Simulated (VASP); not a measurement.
The system is Al3N.

```
Al N
1.0
     3.85000    0.00000    0.00000
     0.00000    3.85000    0.00000
     0.00000    0.00000    3.85000
Al N
3 1
Direct
  0.50000 0.00000 0.00000
  0.00000 0.50000 0.00000
  0.00000 0.00000 0.50000
  0.00000 0.00000 0.00000
```

| Item | Value |
| --- | --- |
| Program | VASP 6.6.1 |
| Task | relaxation of cell and atoms |
| Functional | PBE |
| Potentials or basis | VASP PAW PBE potentials, release 64 (Al, N) |
| Cutoff | 600 eV |
| k mesh | 5 × 5 × 5 |
| Occupations | gaussian, width 0.2 eV |
| Spin | no spin polarisation |

At the start: pressure 12.7 GPa; volume 14.27 Å³/atom.

Q: Where does the relaxation end?

A: Over 3 steps the energy falls by 64.3 meV/atom and the volume is 16.07 Å³/atom (+12.7 %); space group Pm-3m (No. 221, to 0.1 Å) before and after.

The path:
```csv
step,energy change (eV),largest force (eV/Å),pressure (GPa),volume (Å³)
1,0.0000,0.0000,12.73,57.07
2,-0.2328,0.0000,-2.84,66.95
3,-0.2571,0.0000,0.03,64.29
```

Final structure:
```xyz
4
Lattice="4.0061 0.0000 0.0000 0.0000 4.0061 0.0000 0.0000 0.0000 4.0061" Properties=species:S:1:pos:R:3 pbc="T T T"
Al    2.0030    0.0000    0.0000
Al    0.0000    2.0030    0.0000
Al    0.0000    0.0000    2.0030
N     0.0000    0.0000    0.0000
```

Timing: the PBE cell relaxation behind this (4 atoms in its input) took 21 s of wall time on one MPI rank of Intel Xeon 8481C. Launch command: `mpirun -np 1 vasp_std > vasp.out`. The host was shared, so the time is rough.
